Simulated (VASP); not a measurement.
# SrB2 (Fd-3m) in VASP: further runs, part 2 of 2

VASP 6.6.1. Earlier steps stand in the parts before.

### 3 Single point, PBE

This run uses another cell than the first one, of 15.54 Å³/atom.

Contents of INCAR:

```
PREC = Accurate
ENCUT = 500
EDIFF = 1E-6
ISMEAR = 0
SIGMA = 0.1
LREAL = F
LASPH = T
NELM = 120
ALGO = Normal
ISIF = 2
LWAVE = F
LCHARG = F
GGA = PE
NBANDS = 25
GGA_COMPAT = F
```

Contents of KPOINTS:

```
Automatic mesh
0
Gamma
  4 4 4
```

Contents of POSCAR:

```
SrB2
1.0
    0.0000000000      3.5992124100      3.5992124100
    3.5992124100      0.0000000000      3.5992124100
    3.5992124100      3.5992124100      0.0000000000
Sr B
2 4
Direct
    0.2500000000      0.2500000000      0.2500000000
    0.0000000000      0.0000000000      0.0000000000
    0.6250000000      0.6250000000      0.6250000000
    0.1250000000      0.6250000000      0.6250000000
    0.6250000000      0.1250000000      0.6250000000
    0.6250000000      0.6250000000      0.1250000000
```

Potentials or basis: VASP PAW PBE potentials, release 64 (Sr_sv, B).

Command:

```bash
$ cat potpaw_PBE.64/Sr_sv/POTCAR potpaw_PBE.64/B/POTCAR > POTCAR
$ mpirun -np 1 vasp_std > vasp.out
```

OUTCAR:

```text
PREC = Accurate
   ENCUT = 500
   EDIFF = 1E-6
   ISMEAR = 0
   LREAL = F
   LASPH = T
   NELM = 120
   ISIF = 2
   GGA = PE

 ion  position               nearest neighbor table
   1  0.250  0.250  0.250-   4 2.98   5 2.98   6 2.98   3 2.98   4 2.98   5 2.98   3 2.98   4 2.98
                             6 2.98   3 2.98   5 2.98   6 2.98   2 3.12   2 3.12   2 3.12   2 3.12
   2  0.000  0.000  0.000-   3 2.98   5 2.98   6 2.98   3 2.98   4 2.98   6 2.98   3 2.98   4 2.98
                             5 2.98   4 2.98   5 2.98   6 2.98   1 3.12   1 3.12   1 3.12   1 3.12
   3  0.625  0.625  0.625-   1 2.98   1 2.98   1 2.98   2 2.98   2 2.98   2 2.98
   4  0.125  0.625  0.625-   1 2.98   1 2.98   1 2.98   2 2.98   2 2.98   2 2.98
   5  0.625  0.125  0.625-   1 2.98   1 2.98   1 2.98   2 2.98   2 2.98   2 2.98
   6  0.625  0.625  0.125-   1 2.98   1 2.98   1 2.98   2 2.98   2 2.98   2 2.98

  LATTYP: Found a face centered cubic cell.
 ALAT       =     7.1984248200

  Lattice vectors:

 A1 = (   0.0000000000,   3.5992124100,   3.5992124100)
 A2 = (   3.5992124100,   0.0000000000,   3.5992124100)
 A3 = (   3.5992124100,   3.5992124100,   0.0000000000)

Analysis of symmetry for initial positions (statically):
=====================================================================
 Subroutine PRICEL returns:
 Original cell was already a primitive cell.

 Routine SETGRP: Setting up the symmetry group for a
 face centered cubic supercell.

 Subroutine GETGRP returns: Found 48 space group operations
 (whereof 24 operations were pure point group operations)
 out of a pool of 48 trial point group operations.

The static configuration has the point symmetry T_d .
 The point group associated with its full space group is O_h .

Analysis of symmetry for dynamics (positions and initial velocities):
=====================================================================
 Subroutine PRICEL returns:
 Original cell was already a primitive cell.

 Routine SETGRP: Setting up the symmetry group for a
 face centered cubic supercell.

 Subroutine GETGRP returns: Found 48 space group operations
[... 120 lines left out ...]
   GGA     = PE    functional components
   LHFCALC =     F    Hartree Fock is set to
   AEXX    =    0.0000 exact exchange contribution
   IVDW    =     0    specifies the selected vdW correction
   LEPSILON=     F    determine dielectric tensor
   LRPA    =     F    only Hartree local field effects (RPA)
 non-spin polarized calculation
 Gauss-broadening in eV      SIGMA  =   0.10
  energy-cutoff  :      500.00
  volume of cell :       93.25
 maximum number of plane-waves:      2421
 NGX is ok and might be reduce to    40

 number of electron      32.0000000 magnetization

 Free energy of the ion-electron system (eV)
  ---------------------------------------------------
  ext. energy  EPLUGINS =         0.00000000
  ---------------------------------------------------
  free energy    TOTEN  =       -22.86994569 eV

  energy without entropy =      -22.84490009  energy(sigma->0) =      -22.85742289

 E-fermi :   3.5302     XC(G=0): -10.3710

 val. band max:        3.4541159295   @ k =   0.2500   0.0000   0.0000
 cond. band min:       3.5366151950   @ k =   0.5000   0.2500   0.0000
 fundamental gap:      0.0824992655
 Fermi energy:         3.5301863747

 k-point     1 :       0.0000    0.0000    0.0000
  band No.  band energies     occupation
      1     -31.0195      2.00000
      2     -30.6161      2.00000
      3     -13.3813      2.00000
      4     -13.3813      2.00000
      5     -13.3813      2.00000
      6     -12.6521      2.00000
[... 213 lines left out ...]
     24       8.6201      0.00000
     25       8.6967      0.00000

------------------------ aborting loop because EDIFF is reached ----------------------------------------

  FORCE on cell =-STRESS in cart. coord.  units (eV):
  Direction    XX          YY          ZZ          XY          YZ          ZX
  --------------------------------------------------------------------------------------
  -------------------------------------------------------------------------------------
  Total       -5.2034784     -5.2034784     -5.2034784      0.0000000      0.0000000      0.0000000
  in kB      -89.4029630    -89.4029630    -89.4029630      0.0000000      0.0000000      0.0000000
  external PRESSURE =     -89.4029630 kB  Pullay stress =       0.0000000 kB

 VOLUME and BASIS-vectors are now :
 -----------------------------------------------------------------------------
  energy-cutoff  :      500.00
  volume of cell :       93.25
      direct lattice vectors                 reciprocal lattice vectors
     0.000000000  3.599212410  3.599212410    -0.138919281  0.138919281  0.138919281
     3.599212410  0.000000000  3.599212410     0.138919281 -0.138919281  0.138919281
     3.599212410  3.599212410  0.000000000     0.138919281  0.138919281 -0.138919281

 POSITION                                       TOTAL-FORCE (eV/Angst)
 -----------------------------------------------------------------------------------
      1.79961      1.79961      1.79961         0.000000     -0.000000     -0.000000
      0.00000      0.00000      0.00000        -0.000000      0.000000      0.000000
      4.49902      4.49902      4.49902         0.000000      0.000000     -0.000000
      4.49902      2.69941      2.69941         0.000000      0.000000     -0.000000
      2.69941      4.49902      2.69941         0.000000      0.000000     -0.000000
      2.69941      2.69941      4.49902         0.000000      0.000000     -0.000000
 -----------------------------------------------------------------------------------
    total drift:                               -0.000000     -0.000000      0.000000

  FREE ENERGIE OF THE ION-ELECTRON SYSTEM (eV)
  ---------------------------------------------------
  free  energy   TOTEN  =       -22.8699456883 eV

  energy  without entropy=      -22.8449000856  energy(sigma->0) =      -22.85742289
```

stdout:

```text
POSCAR found type information on POSCAR SrB
 POSCAR found :  2 types and       6 ions
 scaLAPACK will be used
 LDA part: xc-table for (Slater+PW92), standard interpolation
 POSCAR, INCAR and KPOINTS ok, starting setup
 FFT: planning ... GRIDC
 FFT: planning ... GRID_SOFT
 FFT: planning ... GRID
 WAVECAR not read
 entering main loop
```

Wall time 30 s (1 thread of Intel Xeon 8259CL, shared host); peak memory 0.24 GiB.

Results:

```
Free energy            : -22.8699 eV
Pressure               : -8.9 GPa
Band gap on the k mesh : zero (bands 16 and 17 overlap by 2.92 eV)
```

Levels at points of the mesh, in eV from the Fermi level:
| k point | band 14 | band 15 | band 16 | band 17 | band 18 | band 19 |
| --- | --- | --- | --- | --- | --- | --- |
| (0.00, 0.00, 0.00) | -1.75 | -1.75 | -1.75 | -1.75 | -1.75 | 5.01 |
| (0.50, 0.00, 0.00) | -1.15 | -1.15 | 1.17 | 1.17 | 2.26 | 2.26 |
| (0.50, 0.50, 0.00) | -2.18 | 0.78 | 0.78 | 1.86 | 1.86 | 2.24 |

Caveat: the k points lie up to 0.38 Å⁻¹ apart, too coarse for converged energies and pressures of a metal.

### 4 Relaxation of cell and atoms, PBE

This run uses another cell than the first one, of 15.54 Å³/atom.

Contents of INCAR:

```
PREC     = Accurate       # precision mode
ENCUT    = 500            # plane-wave cutoff, eV
EDIFF    = 1E-7           # SCF threshold, eV
ISMEAR   = 0              # smearing method
SIGMA    = 0.1            # smearing width, eV
LREAL    = False          # projectors in reciprocal space
LASPH    = True           # aspherical terms in the spheres
NELM     = 120            # most SCF steps
ALGO     = Normal         # electronic algorithm
ISIF     = 3              # what is computed and relaxed
LWAVE    = False          # write WAVECAR
LCHARG   = False          # write CHGCAR
GGA      = PE             # functional
IBRION   = 2              # ionic algorithm
NSW      = 90             # ionic steps
EDIFFG   = -0.04          # ionic threshold
GGA_COMPAT= False        
NELMIN   = 4
```

KPOINTS is that of step 3.

POSCAR is that of step 3.

Command:

```bash
$ cat potpaw_PBE.64/Sr_sv/POTCAR potpaw_PBE.64/B/POTCAR > POTCAR
$ mpirun -np 1 vasp_std > vasp.out
```

It took 76 s on 1 thread of Intel Xeon 8259CL, shared host; peak memory 0.24 GiB.

The run converged. Its results:

* Free energy: -23.2465 eV
* Relaxed volume: 13.56 Å³/atom
* Relaxed cell: a = 4.863 Å, b = 4.863 Å, c = 4.863 Å, α = 60.00°, β = 60.00°, γ = 60.00°
* Space group after relaxing (to 0.1 Å): Fd-3m (No. 227)
* Energy gained by relaxing: 62.8 meV/atom
* Ionic steps: 3
* Pressure after relaxing: 0.0 GPa
* Band gap on the k mesh: zero (bands 16 and 17 overlap by 3.17 eV)

The path:
```csv
step,energy change (eV),largest force (eV/Å),pressure (GPa),volume (Å³)
1,0.0000,0.0000,-8.93,93.25
2,-0.3748,0.0000,-0.77,82.04
3,-0.3765,0.0000,-0.03,81.34
```

Final structure:
```cif
data_structure
_symmetry_space_group_name_H-M 'P 1'
_symmetry_Int_Tables_number 1
_cell_length_a 4.8633
_cell_length_b 4.8633
_cell_length_c 4.8633
_cell_angle_alpha 60.000
_cell_angle_beta 60.000
_cell_angle_gamma 60.000
_cell_volume 81.34
loop_
_atom_site_label
_atom_site_type_symbol
_atom_site_fract_x
_atom_site_fract_y
_atom_site_fract_z
_atom_site_occupancy
Sr1 Sr 0.25000 0.25000 0.25000 1
Sr2 Sr 0.00000 0.00000 0.00000 1
B1 B 0.62500 0.62500 0.62500 1
B2 B 0.12500 0.62500 0.62500 1
B3 B 0.62500 0.12500 0.62500 1
B4 B 0.62500 0.62500 0.12500 1
```

Levels at points of the mesh, in eV from the Fermi level:
```
           k point  band 12  band 13  band 14  band 15  band 16  band 17  band 18  band 19  band 20
(0.00, 0.00, 0.00)    -2.96    -2.96    -2.24    -2.24    -1.97    -1.97    -1.97     6.00     6.09
(0.50, 0.00, 0.00)    -4.17    -2.96    -1.43    -1.43     1.20     1.20     2.69     2.69     3.06
(0.50, 0.50, 0.00)    -3.67    -2.43    -2.43     0.58     0.58     1.82     1.82     2.28     2.28
```

Caveat: the k points lie up to 0.40 Å⁻¹ apart in the final cell, too coarse for converged energies and pressures of a metal.

### 5 Single point, PBE

This run uses another cell than the first one, of 13.41 Å³/atom.

Contents of INCAR:

```
PREC = Accurate
ENCUT = 500
EDIFF = 1E-6
ISMEAR = 0
SIGMA = 0.1
LREAL = False
LASPH = True
NELM = 120
ALGO = Normal
ISIF = 2
LWAVE = False
LCHARG = True
GGA = PE
LELF = True
LVHAR = True
NBANDS = 25
GGA_COMPAT = False
```

Contents of KPOINTS:

```
Automatic mesh
0
Gamma
  10 10 10
```

Contents of POSCAR:

```
SrB2
1.0
    0.0000000000      3.4266187023      3.4266187023
    3.4266187023      0.0000000000      3.4266187023
    3.4266187023      3.4266187023      0.0000000000
Sr B
2 4
Direct
    0.7500000000      0.7500000000      0.7500000000
    0.5000000000      0.5000000000      0.5000000000
    0.1250000000      0.1250000000      0.1250000000
    0.6250000000      0.1250000000      0.1250000000
    0.1250000000      0.6250000000      0.1250000000
    0.1250000000      0.1250000000      0.6250000000
```

Command:

```bash
$ cat potpaw_PBE.64/Sr_sv/POTCAR potpaw_PBE.64/B/POTCAR > POTCAR
$ mpirun -np 1 vasp_std > vasp.out
```

Run time: 93 s. Hardware: 1 thread of Intel Xeon 8259CL, shared host; peak memory 0.24 GiB.

The run converged. Its results:

| Property | Result |
| --- | --- |
| Free energy | -23.1499 eV |
| Pressure | 0.6 GPa |
| Band gap on the k mesh | zero (bands 16 and 17 overlap by 3.19 eV) |

Levels at points of the mesh, in eV from the Fermi level:
```csv
k point,band 14,band 15,band 16,band 17,band 18,band 19
"(0.00, 0.00, 0.00)",-2.49,-2.49,-2.20,-2.20,-2.20,5.88
"(0.50, 0.00, 0.00)",-1.66,-1.66,0.99,0.99,2.51,2.51
"(0.50, 0.50, 0.00)",-2.66,0.36,0.36,1.60,1.60,2.07
```

### 6 Relaxation of cell and atoms, PBE

Contents of INCAR:

```
PREC = Accurate ; ENCUT = 500
EDIFF = 1E-7 ; ISMEAR = 0
SIGMA = 0.1 ; LREAL = False
LASPH = True ; NELM = 120
ALGO = Normal ; ISIF = 3
LWAVE = False ; LCHARG = False
GGA = PE ; IBRION = 2
NSW = 100 ; EDIFFG = -0.01
GGA_COMPAT = False ; NELMIN = 4
```

KPOINTS is that of step 5.

Edit POSCAR of step 5 so:

```diff
@@ -2,5 +2,5 @@
 1.0
-    0.0000000000      3.4266187023      3.4266187023
-    3.4266187023      0.0000000000      3.4266187023
-    3.4266187023      3.4266187023      0.0000000000
+    0.0000000000      3.4340635691      3.4340635691
+    3.4340635691      0.0000000000      3.4340635691
+    3.4340635691      3.4340635691      0.0000000000
 Sr B
```

Potentials or basis: VASP PAW PBE potentials, release 64 (Sr_sv, B).

Command:

```bash
$ cat potpaw_PBE.64/Sr_sv/POTCAR potpaw_PBE.64/B/POTCAR > POTCAR
$ mpirun -np 1 vasp_std > vasp.out
```

Run time: 87 s. Hardware: 1 thread of Intel Xeon 8259CL, shared host; peak memory 0.24 GiB.

It converged, with:

```yaml
Free_energy: -23.1509 eV
Pressure_after_relaxing: 0.0 GPa
Band_gap_on_the_k_mesh: zero (bands 16 and 17 overlap by 3.18 eV)
```

Final structure:
```
CELL_PARAMETERS angstrom
0.00000 3.43406 3.43406
3.43406 0.00000 3.43406
3.43406 3.43406 0.00000
ATOMIC_POSITIONS crystal
Sr 0.75000 0.75000 0.75000
Sr 0.50000 0.50000 0.50000
B 0.12500 0.12500 0.12500
B 0.62500 0.12500 0.12500
B 0.12500 0.62500 0.12500
B 0.12500 0.12500 0.62500
```

Levels at points of the mesh, in eV from the Fermi level:
| k point | band 14 | band 15 | band 16 | band 17 | band 18 | band 19 |
| --- | --- | --- | --- | --- | --- | --- |
| (0.00, 0.00, 0.00) | -2.47 | -2.47 | -2.19 | -2.19 | -2.19 | 5.91 |
| (0.50, 0.00, 0.00) | -1.65 | -1.65 | 0.99 | 0.99 | 2.49 | 2.49 |
| (0.50, 0.50, 0.00) | -2.65 | 0.37 | 0.37 | 1.60 | 1.60 | 2.06 |

Caveat: the relaxation stopped at its first step, so nothing moved.

### 7 Overview

| task | cell | k mesh | gap on the mesh (eV) | pressure (GPa) |
| --- | --- | --- | --- | --- |
| single point | a = 4.856 Å, angles 60.0°, 6 atoms | 4 × 4 × 4 | none | 0.3 |
| single point | a = 5.090 Å, angles 60.0°, 6 atoms | 4 × 4 × 4 | none | -8.9 |
| relaxation of cell and atoms | relaxed from a = 5.090 Å, angles 60.0°, 6 atoms | 4 × 4 × 4 | none | 0.0 |
| single point | a = 4.846 Å, angles 60.0°, 6 atoms | 10 × 10 × 10 | none | 0.6 |
| relaxation of cell and atoms | relaxed from a = 4.856 Å, angles 60.0°, 6 atoms | 10 × 10 × 10 | none | 0.0 |

Alike in all rows: level PBE; potentials or basis VASP PAW PBE potentials, release 64 (Sr_sv, B); no spin polarisation; cutoff (eV) 500; smearing gaussian 0.1 eV.

Caveats: some runs use coarse meshes; the relaxation stopped at its first step, so nothing moved (at least some runs).

Absolute energies hang on the potentials; compare differences alone.

The gap in the log of VASP goes by the Fermi energy; the results here count the filled bands.